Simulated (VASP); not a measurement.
Write the native input for VASP 6.6.1 that does the following.

- Task: single point
- Functional: revPBE
- Potentials or basis: VASP PAW PBE potentials, release 64 (Ba_sv)
- Cutoff: 520 eV
- k mesh: 9 × 9 × 5
- Occupations: fermi-dirac, width 0.1 eV
- Spin: no spin polarisation
- Dipole correction: no
- Further INCAR settings: ALGO = Normal; EDIFF = 1e-06; NBANDS = 17

The structure of Ba lies in POSCAR:

```
Ba
1.0
    4.3766841217      0.0000000000      0.0000000000
   -2.1883420608      3.7903196337      0.0000000000
    0.0000000000      0.0000000000      7.1801905683
Ba
2
Direct
    0.3333333333      0.6666666667      0.2500000000
    0.6666666667      0.3333333333      0.7500000000
```

This isn't the form of Ba at room conditions, which is bcc.

The input as run:

INCAR

```
  PREC = Accurate
  ENCUT = 520
  EDIFF = 1E-6
  ISMEAR = -1
  SIGMA = 0.1
  LREAL = F
  LASPH = T
  NELM = 80
  ALGO = Normal
  ISIF = 2
  LWAVE = F
  LCHARG = F
  GGA = RE
  NBANDS = 17
```

KPOINTS

```
regular mesh
0
Gamma
  9 9 5
```

Potentials or basis: VASP PAW PBE potentials, release 64 (Ba_sv).

Command:

```console
$ cat potpaw_PBE.64/Ba_sv/POTCAR > POTCAR
$ mpirun -np 1 vasp_std > vasp.out
```

Results of the run:

```json
{"Pressure": "1.2 GPa", "Band gap on the k mesh": "zero (bands 10 and 11 overlap by 0.39 eV)"}
```

Caveat: the PAW data sets were made with another functional, which shifts forces and pressure a little; spin-orbit coupling is left out, which moves the levels of the heavy elements.

It took 57 s on 1 thread of Oxide Virtual Turin-like Processor (shared host), peak memory 0.23 GiB.
